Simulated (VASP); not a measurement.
A run of VASP 6.6.1 is set up as follows.

File INCAR:

```
ALGO     = Normal         # electronic algorithm
EDIFF    = 1E-6           # SCF threshold, eV
ENCUT    = 520            # plane-wave cutoff, eV
GGA      = PS             # functional
ISIF     = 2              # what is computed and relaxed
ISMEAR   = 0              # smearing method
LASPH    = T              # aspherical terms in the spheres
LCHARG   = F              # write CHGCAR
LREAL    = F              # projectors in reciprocal space
LWAVE    = F              # write WAVECAR
NBANDS   = 29             # bands
NELM     = 80             # most SCF steps
PREC     = Accurate       # precision mode
SIGMA    = 0.03           # smearing width, eV
```

Contents of KPOINTS:

```
k-points
0
Gamma
  10 10 10
```

POSCAR

```
Al2Ru
1.0
    0.0000000000      4.0474627612      4.3850793487
    2.3858276288      0.0000000000      4.3850793487
    2.3858276288      4.0474627612      0.0000000000
Al Ru
4 2
Direct
    0.0789481736      0.4210518264      0.0789481736
    0.4210518264      0.0789481736      0.4210518264
    0.1710518264      0.8289481736      0.1710518264
    0.8289481736      0.1710518264      0.8289481736
    0.7500000000      0.7500000000      0.7500000000
    0.5000000000      0.5000000000      0.5000000000
```

Potentials or basis: VASP PAW PBE potentials, release 64 (Al, Ru_pv).

Run with:

```bash
$ cat potpaw_PBE.64/Al/POTCAR potpaw_PBE.64/Ru_pv/POTCAR > POTCAR
$ mpirun -np 1 vasp_std > vasp.out
```

Q: Predict the largest force.

A: 0.084 eV/Å.

Q: Predict the pressure.

A: -4.8 GPa.

Forces in eV/Å, atoms in the order of the input:
```
Al   0.000 -0.084  0.000
Al   0.000  0.084  0.000
Al   0.000  0.084  0.000
Al   0.000 -0.084  0.000
Ru   0.000  0.000  0.000
Ru   0.000  0.000  0.000
```

Caveat: the cell differs from its parent crystal (strain +0.015 along x and y, +0.000 along z); the cell stands under tension; the PAW data sets were made with another functional, which shifts forces and pressure a little.

The PBEsol single point behind this (6 atoms in its input) took 6 min of wall time on one MPI rank of AMD EPYC 9R14 (Zen 4). The host was shared with other jobs, which can slow a run.
